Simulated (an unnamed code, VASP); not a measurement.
**Two plane-wave programs on Si3As**

```
Si As
1.0
     0.00000    3.14084    3.14084
     3.14084    0.00000    3.14084
     3.14084    3.14084    0.00000
Si As
3 1
Direct
  0.25000 0.25000 0.25000
  0.50000 0.50000 0.50000
  0.75000 0.75000 0.75000
  0.00000 0.00000 0.00000
```

Alike in both runs: functional PBE; k mesh 4 × 4 × 4; occupations gaussian, width 0.1 eV; no spin polarisation.

The unnamed code relaxed the structure, and its values are those at the end. VASP's run is a single point on that final structure, the one shown.

|  | VASP | unnamed code |
| --- | --- | --- |
| version | VASP 6.6.1 | unnamed code |
| potentials or method | VASP PAW PBE potentials, release 64 (Si, As) | scalar-relativistic, plane waves, PAW |
| plane-wave cutoff (eV) | 520 | 420 |
| valence electrons in the cell | 17 | 27 |

```csv
,VASP,unnamed code,unnamed code less VASP
gap on the k mesh at the Fermi level (eV),none,none,-
pressure (GPa),0.3,0.2,-0.10
```

A gap of «none» marks a metal or a gap that the smearing closes. The functional is the same, so the differences come from potentials, cutoffs and numerics. VASP's potentials hold 17 valence electrons a cell and the unnamed code's 27, so a difference there can come from the potentials and not from the codes.

The k mesh is coarse, so the values compare programs but aren't converged.

How long it took:

|  | unnamed code | VASP |
| --- | --- | --- |
| wall time | 2.4 s | not given |
| run on | 1 thread | 1 core |
| processor | AMD EPYC 9R45 (Zen 5) | AMD EPYC 9R45 (Zen 5) |
| launch command | `dft run input.yaml --threads 1 --pin off --max-ram 2560MiB --backend cpu --events-out ev --progress --plain --runs-dir out` | `mpirun -np 1 vasp_std > vasp.out` |

Each run was timed once on a shared host, so it is rough. The unnamed code's time covers its whole relaxation, of 5 steps. The unnamed code was a development build.
